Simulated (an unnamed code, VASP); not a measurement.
One calculation of NaTl2AgF6, two programs

POSCAR

```
NaTl2AgF6
1.0
    0.0000000000      4.3623400000      4.3623400000
    4.3623400000      0.0000000000      4.3623400000
    4.3623400000      4.3623400000      0.0000000000
Tl F Na Ag
2 6 1 1
Direct
    0.2500000000      0.2500000000      0.2500000000
    0.7500000000      0.7500000000      0.7500000000
    0.7650000000      0.2350000000      0.2350000000
    0.2350000000      0.7650000000      0.2350000000
    0.2350000000      0.7650000000      0.7650000000
    0.7650000000      0.2350000000      0.7650000000
    0.2350000000      0.2350000000      0.7650000000
    0.7650000000      0.7650000000      0.2350000000
    0.5000000000      0.5000000000      0.5000000000
    0.0000000000      0.0000000000      0.0000000000
```

INCAR.step1

```
PREC = Accurate
ENCUT = 520
ISMEAR = -1
SIGMA = 0.1
LREAL = False
LASPH = True
NELM = 100
NBANDS = 54
GGA = PE
ALGO = Normal
EDIFF = 1E-4
LWAVE = True
LCHARG = False
```

INCAR.step2

```
PREC = Accurate
ENCUT = 520
EDIFF = 1E-7
ISMEAR = -1
SIGMA = 0.1
LREAL = False
LASPH = True
NELM = 100
ALGO = Normal
ISIF = 2
LWAVE = False
LCHARG = True
METAGGA = R2SCAN
LMIXTAU = True
LELF = True
LVHAR = True
NBANDS = 54
ISTART = 1
```

File KPOINTS:

```
regular mesh
0
Gamma
  7 7 7
```

Input for the unnamed code:

```yaml
crystal:
  lattice:
    - [0.0, 4.36234, 4.36234]
    - [4.36234, 0.0, 4.36234]
    - [4.36234, 4.36234, 0.0]
  atoms:
    - { symbol: Tl, position: [0.25, 0.25, 0.25] }
    - { symbol: Tl, position: [0.75, 0.75, 0.75] }
    - { symbol: F, position: [0.765, 0.235, 0.235] }
    - { symbol: F, position: [0.235, 0.765, 0.235] }
    - { symbol: F, position: [0.235, 0.765, 0.765] }
    - { symbol: F, position: [0.765, 0.235, 0.765] }
    - { symbol: F, position: [0.235, 0.235, 0.765] }
    - { symbol: F, position: [0.765, 0.765, 0.235] }
    - { symbol: Na, position: [0.5, 0.5, 0.5] }
    - { symbol: Ag, position: [0.0, 0.0, 0.0] }
  symmetry: { tolerance: 0.0003 }
kpoints:
  mp_grid: { grid: [7, 7, 7], shift: [0, 0, 0] }
  band_path:
    path:
      - [0.0, 0.0, 0.0]
      - [0.5, 0.0, 0.5]
      - [0.625, 0.25, 0.625]
      - [0.375, 0.375, 0.75]
      - [0.0, 0.0, 0.0]
      - [0.5, 0.5, 0.5]
      - [0.5, 0.25, 0.75]
      - [0.5, 0.0, 0.5]
    npoints: 8
magnetization:
  spin_polarized: false
scf:
  occupations: { method: fermi_dirac }
  lower_state_search: "off"
  max_iter: 200
hamiltonian:
  pseudopotentials: { kind: paw }
  xc: r2scan
basis:
  ecutwfc: 500
  fft_grid_basis: typed
output:
  forces: true
  stress: true
  eigenvalues: true
  bader: true
  populations: true
  elf: true
  write_potential: true
  volumetric_format: npy
  dos:
    e_range: [-12, 8]
    de: 0.05
    projected: { site_lists: { Ag: [Ag], F: [F], Na: [Na], Tl: [Tl] } }
checkpoint:
  read: saved_state
```

Alike in both runs: task single point; functional r2SCAN; k mesh 7 × 7 × 7; no spin polarisation.

|  | VASP | unnamed code |
| --- | --- | --- |
| version | VASP 6.6.1 | unnamed code |
| potentials or method | VASP PAW PBE potentials, release 64 (Tl_d, F, Na_pv, Ag) | PAW plane waves |
| plane-wave cutoff (eV) | 520 | 500 |
| occupations | fermi-dirac, width 0.1 eV | fermi-dirac |
| valence electrons in the cell | 86 | 96 |

```tsv
	VASP	unnamed code	unnamed code less VASP
pressure (GPa)	-0.3	-0.1	+0.20
rms of the force components (eV/Å)	0.285	0.266	-0.0188
```

VASP's potentials were made for PBE, not for r2SCAN. Atom by atom the forces differ by 0.019 eV/Å (rms over components). VASP's potentials hold 86 valence electrons a cell and the unnamed code's 96, so a difference there can come from the potentials and not from the codes.

Neither program's run includes spin-orbit coupling.
